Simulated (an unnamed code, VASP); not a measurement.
Two plane-wave programs on MgTe

File POSCAR:

```
MgTe
1.0
   -0.0344327268      3.2331198828      3.2331198828
    3.2331198828     -0.0344327268      3.2331198828
    3.1986871560      3.1986871560      0.0000000000
Mg Te
1 1
Direct
    0.0019730479      0.0019730479     -0.0019730479
    0.7480269521      0.7480269521      0.7519730479
```

INCAR.step1

```
ALGO     = Normal         # electronic algorithm
EDIFF    = 1E-5           # SCF threshold, eV
ENCUT    = 520            # plane-wave cutoff, eV
GGA      = PE             # functional
GGA_COMPAT= False        
ISIF     = 2              # what is computed and relaxed
ISMEAR   = 0              # smearing method
LASPH    = True           # aspherical terms in the spheres
LCHARG   = False          # write CHGCAR
LREAL    = False          # projectors in reciprocal space
LWAVE    = True           # write WAVECAR
NBANDS   = 11             # bands
NELM     = 120            # most SCF steps
PREC     = Accurate       # precision mode
SIGMA    = 0.01           # smearing width, eV
```

Contents of INCAR.step2:

```
ALGO     = Normal         # electronic algorithm
EDIFF    = 1E-6           # SCF threshold, eV
ENCUT    = 520            # plane-wave cutoff, eV
GGA      = PE             # functional
GGA_COMPAT= False        
HFSCREEN = 0.2079         # screening, 1/A
ISIF     = 2              # what is computed and relaxed
ISMEAR   = 0              # smearing method
ISTART   = 1            
LASPH    = True           # aspherical terms in the spheres
LCHARG   = False          # write CHGCAR
LHFCALC  = True           # exact exchange
LREAL    = False          # projectors in reciprocal space
LWAVE    = False          # write WAVECAR
NBANDS   = 11             # bands
NELM     = 120            # most SCF steps
PREC     = Accurate       # precision mode
PRECFOCK = Normal       
SIGMA    = 0.01           # smearing width, eV
```

The input KPOINTS:

```
k-points
0
Gamma
  6 6 6
```

Input for the unnamed code:

```yaml
crystal:
  lattice:
    - [-0.0344327268, 3.2331198828, 3.2331198828]
    - [3.2331198828, -0.0344327268, 3.2331198828]
    - [3.198687156, 3.198687156, 0.0]
  atoms:
    - { symbol: Mg, position: [0.0019730479, 0.0019730479, -0.0019730479] }
    - { symbol: Te, position: [0.7480269521, 0.7480269521, 0.7519730479] }
kpoints:
  mp_grid: { grid: [6, 6, 6] }
  band_path:
    path:
      - [0.0, 0.0, 0.0]
      - [-0.5, -0.5, 0.0]
      - [-0.375, -0.375, 0.25]
      - [-0.375, 0.0, 0.375]
      - [0.0, 0.0, 0.5]
      - [-0.5, -0.25, 0.25]
    npoints: 1
hamiltonian:
  xc: hse06
scf:
  occupations: { method: fixed }
  n_extra_bands: 4
output:
  forces: true
  stress: true
  eigenvalues: true
```

Change from the starting cell: shear_xy strain -2.1%.

Alike in both runs: task single point; functional HSE06; k mesh 6 × 6 × 6; no spin polarisation.

|  | VASP | unnamed code |
| --- | --- | --- |
| version | VASP 6.6.1 | unnamed code |
| potentials or method | VASP PAW PBE potentials, release 64 (Mg, Te) | plane waves, PAW |
| plane-wave cutoff (eV) | 520 | 420 |
| occupations | gaussian, width 0.01 eV | fixed |
| valence electrons in the cell | 8 | 26 |

The unnamed code gave:

- gap on the k mesh at the Fermi level (eV): 3.19
- pressure (GPa): 0.0
- traceless stress, the component that is largest in VASP (GPa): 0.40

Question: What did VASP give for the same quantities?

Answer: gap on the k mesh at the Fermi level (eV): 3.09; pressure (GPa): -0.2; traceless stress, the component that is largest in VASP (GPa): 0.40.

VASP's potentials hold 8 valence electrons a cell and the unnamed code's 26, so a difference there can come from the potentials and not from the codes. The unnamed code's warnings: stress exchange threshold loose, stress scf threshold loose.

Neither program's run includes spin-orbit coupling.

Run times:

|  | unnamed code | VASP |
| --- | --- | --- |
| wall time | 44 s | not given |
| run on | 4 threads | 1 core |
| processor | Arm Neoverse V2 | Intel Xeon 6975P-C (Granite Rapids) |
| launch command | `dft run input.yaml --threads 4 --pin off --max-ram 5529MiB --backend cpu --events-out ev --progress --plain --runs-dir out` | `mpirun -np 1 vasp_std > vasp.out` |

Each time is that of a single run on a host shared with other jobs, which can slow it. A run may also have computed things that aren't shown. The unnamed code was a development build. These times show the scale of the cost.
